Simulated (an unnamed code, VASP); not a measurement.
## W in VASP and in the unnamed code

```
W
1.0
     3.15043    0.00000    0.00022
     0.00000    3.15043   -0.00022
     1.57532   -1.57532    1.59148
W
1
Cartesian
  0.0000 0.0000 0.0000
```

Change from the starting cell: band edges of the strained film's bulk.

Alike in both runs: task single point; functional r2SCAN; k mesh 11 × 11 × 21; occupations gaussian, width 0.1 eV; no spin polarisation.

```csv
,VASP,unnamed code
version,VASP 6.6.1,unnamed code
potentials or method,"VASP PAW PBE potentials, release 64 (W_sv)","scalar-relativistic, plane waves, PAW"
plane-wave cutoff (eV),550,500
valence electrons in the cell,14,14
```

The unnamed code gave:

```
gap on the k mesh at the Fermi level (eV)                     : none
pressure (GPa)                                                : 2.3
traceless stress, the component that is largest in VASP (GPa) : -2.30
```

Question: Estimate VASP's values.

Answer: gap on the k mesh at the Fermi level (eV): none; pressure (GPa): 3.6; traceless stress, the component that is largest in VASP (GPa): -2.30.

VASP's potentials were made for PBE, not for r2SCAN. A gap of «none» marks a metal or a gap that the smearing closes.

Spin-orbit coupling is off throughout.

Cost of the runs:

|  | VASP | unnamed code |
| --- | --- | --- |
| wall time | not given | 5.1 s |
| run on | 1 core | 4 threads |
| processor | virtual AMD Turin | AMD EPYC 7R43 (Zen 3) |
| launch command | `mpirun -np 1 vasp_std > vasp.out` | `dft run input.yaml --threads 4 --pin off --max-ram 10240MiB --backend cpu --events-out ev --progress --plain --runs-dir out` |

Each run was timed once on a host shared with other jobs, which can slow it. A time includes anything else that the run computed. The unnamed code was a development build.
